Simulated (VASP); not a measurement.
Runs of VASP 6.6.1 on C. The structure is that of space group Fmmm (No. 69), or close to it. The cells are those of the table. 

```csv
cell,pressure (GPa),largest force (eV/Å)
"a = 4.016, b = 3.606, c = 2.501 Å, angles 80.0, 62.2, 37.8°, 2 atoms",-13.4,-
"a = 4.180, b = 3.791, c = 2.491 Å, angles 80.5, 63.5, 36.0°, 2 atoms",-10.3,0.01
"a = 4.216, b = 3.859, c = 2.401 Å, angles 81.0, 64.7, 34.2°, 2 atoms",20.8,0.01
"a = 3.994, b = 3.548, c = 2.594 Å, angles 79.5, 60.9, 39.7°, 2 atoms",(a),-
"a = 4.083, b = 3.666, c = 2.542 Å, angles 80.0, 62.2, 37.8°, 2 atoms",-24.3,0.01
"a = 4.112, b = 3.729, c = 2.451 Å, angles 80.5, 63.5, 36.0°, 2 atoms",(b),0.01
"a = 4.400, b = 4.062, c = 2.392 Å, angles 81.5, 65.9, 32.5°, 2 atoms",23.1,0.01
```

Alike in all rows: task single point; level PBEsol+D3(BJ); potentials or basis VASP PAW PBE potentials, release 64 (C); no spin polarisation; k mesh 18 × 18 × 18; cutoff (eV) 520; smearing gaussian 0.03 eV.

Problem. Fill in the values left out.

Solution. (a) -36.7; (b) 2.7.

Caveats: the PAW data sets were made with another functional, which shifts forces and pressure a little; the stress differs along the axes, from -20 to -1 GPa (at least some runs); the stress differs along the axes, from -15 to -2 GPa (at least some runs); the stress differs along the axes, from -2 to 32 GPa (at least some runs); the stress differs along the axes, from -55 to 1 GPa (at least some runs); the stress differs along the axes, from -36 to -1 GPa (at least some runs); the stress differs along the axes, from -2 to 5 GPa (at least some runs).

Timing: 7 timed runs behind this (PBEsol+D3(BJ) single point; inputs of 2 atoms) took 1.9 to 3.1 min of wall time each (median 2.3 min), on one MPI rank of Intel Xeon Platinum 8488C (Sapphire Rapids). Launch command: `mpirun -np 1 vasp_std > vasp.out`. The hosts were shared with other jobs.
